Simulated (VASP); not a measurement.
The system is CrB.

```
CELL_PARAMETERS angstrom
0.00000 2.07968 2.07968
2.07968 0.00000 2.07968
2.07968 2.07968 0.00000
ATOMIC_POSITIONS crystal
Cr 0.50000 0.50000 0.50000
B 0.00000 0.00000 0.00000
```

Base run:

* Program: VASP 6.6.1
* Functional: PBE
* Potentials or basis: VASP PAW PBE potentials, release 64 (Cr_pv, B)
* Cutoff: 500 eV
* k mesh: 9 × 9 × 9
* Occupations: fermi-dirac, width 0.05 eV
* Spin: collinear spin, ferromagnetic start
* Starting moments: [4.5, 0.0] μB
* Fixed moment: 4.5 μB

Its results: pressure 89.4 GPa; site moments Cr +3.58; B +0.51 μB.

**Question.** The run is repeated on the same cell with these changes: fixed moment from 4.5 μB to 1.5 μB; moments at the start from [4.5, 0.0] to [1.5, 0.0]. What comes out?

**Answer.** Pressure 12.2 GPa; site moments Cr +1.51; B -0.06 μB.

Caveats: the cell stands under pressure; the total moment is fixed, so each spin has its own Fermi level and the state may be an excited one; a cell with one magnetic atom can't hold antiferromagnetic order, which such compounds often take.

Of two timed runs behind this (PBE single point; inputs of 2 atoms), the shorter took 22 s of wall time and the longer 23 s, on one MPI rank of Intel Xeon 8481C. Launch command: `mpirun -np 1 vasp_std > vasp.out`. The hosts were shared, so the times are rough.
